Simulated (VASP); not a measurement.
**EuS: single point with PBE+U**

Crystal: EuS.

```
Eu S
1.0
     0.00000    2.97850    2.97850
     2.97850    0.00000    2.97850
     5.95700    5.95700    0.00000
Eu S
2 2
Direct
  0.00000 0.00000 0.00000
  0.00000 0.00000 0.50000
  0.50000 0.50000 0.25000
  0.50000 0.50000 0.75000
```

```
Program                : VASP 6.6.1
Task                   : single point
Functional             : PBE
Potentials or basis    : VASP PAW PBE potentials, release 64 (Eu, S)
Cutoff                 : 600 eV
k mesh                 : 5 × 5 × 3
Occupations            : fermi-dirac, width 0.03 eV
Spin                   : collinear spin, ferromagnetic start
Starting moments       : [0.21, 0.21, 0.0, 0.0] μB
Hubbard terms          : Eu f U = 5.2 eV
Dipole correction      : no
Further INCAR settings : ALGO = Normal; EDIFF = 1e-06; NBANDS = 35; ISYM = 0
```

```json
{
 "Pressure": "0.8 GPa",
 "Band gap on the k mesh": "0.35 eV",
 "Net moment": "14.00 μB per cell",
 "Site moments": "Eu +6.71; S -0.06 μB",
 "Valence electrons inside the program's atomic spheres": "Eu 14.88; S 3.77"
}
```

Levels at points of the mesh, in eV from the valence-band top:
Spin up:
```tsv
k point	band 28	band 29	band 30	band 31	band 32	band 33
(0.00, 0.00, 0.00)	0.00	0.00	0.00	1.83	2.13	2.13
```
Spin down:
```tsv
k point	band 14	band 15	band 16	band 17	band 18	band 19
(0.00, 0.00, 0.00)	-1.70	-1.70	-1.70	2.29	2.79	2.79
```

Eigenvalues of the final occupation matrices:
| site | spin | trace | eigenvalues |
| --- | --- | --- | --- |
| site 1 f | 1 | 6.81 | 0.97 0.97 0.97 0.97 0.97 0.97 0.97 |
| site 1 f | 2 | 0.01 | 0.00 0.00 0.00 0.00 0.00 0.00 0.00 |
| site 2 f | 1 | 6.81 | 0.97 0.97 0.97 0.97 0.97 0.97 0.97 |
| site 2 f | 2 | 0.01 | 0.00 0.00 0.00 0.00 0.00 0.00 0.00 |

Run time: 17 min on 1 thread of Oxide Virtual Turin-like Processor, with other jobs on the host, peak memory 0.5 GiB.

Caveat: spin-orbit coupling is left out, which moves the levels of the heavy elements; an odd mesh through Γ misses points on the zone boundary, where band edges can lie. The state reached can hang on the start; a lower one may exist.
